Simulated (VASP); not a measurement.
Write the native input for VASP 6.6.1 that does the following.

```yaml
Task: single point
Functional: PBEsol
Potentials_or_basis: VASP PAW PBE potentials, release 64 (Mg, Se)
Cutoff: 600 eV
k_mesh: 6 × 6 × 4
Occupations: tetrahedron
Spin: no spin polarisation
Dipole_correction: no
Further_INCAR_settings: ALGO = Normal; EDIFF = 1e-06; NBANDS = 16
```

The structure of MgSe lies in POSCAR:

```
MgSe
1.0
    4.3390439279      0.0000000000      0.0000000000
   -2.1695219639      3.7577222697      0.0000000000
    0.0000000000      0.0000000000      6.4161442561
Mg Se
2 2
Direct
    0.6666666667      0.3333333333      0.4976091888
    0.3333333333      0.6666666667      0.9976091888
    0.6666666667      0.3333333333      0.8773908112
    0.3333333333      0.6666666667      0.3773908112
```

One way to write it, as run:

INCAR

```
PREC = Accurate
ENCUT = 600
EDIFF = 1E-6
ISMEAR = -4
SIGMA = 0.05
LREAL = False
LASPH = True
NELM = 120
ALGO = Normal
ISIF = 2
LWAVE = False
LCHARG = True
GGA = PS
LELF = True
LVHAR = True
NBANDS = 16
GGA_COMPAT = False
```

KPOINTS

```
Automatic mesh
0
Gamma
  6 6 4
```

Potentials or basis: VASP PAW PBE potentials, release 64 (Mg, Se).

Command:

```console
$ cat potpaw_PBE.64/Mg/POTCAR potpaw_PBE.64/Se/POTCAR > POTCAR
$ mpirun -np 1 vasp_std > vasp.out
```

Results of the run:

```
Pressure               : 0.5 GPa
Largest force          : 0.759 eV/Å
Band gap on the k mesh : 2.39 eV
```

Caveat: the stress differs along the axes, from -2 to 6 GPa; the PAW data sets were made with another functional, which shifts forces and pressure a little.

Run time: 22 s on 1 thread of Intel(R) Xeon(R) 6975P-C (Granite Rapids), on a shared host, peak memory 0.25 GiB.
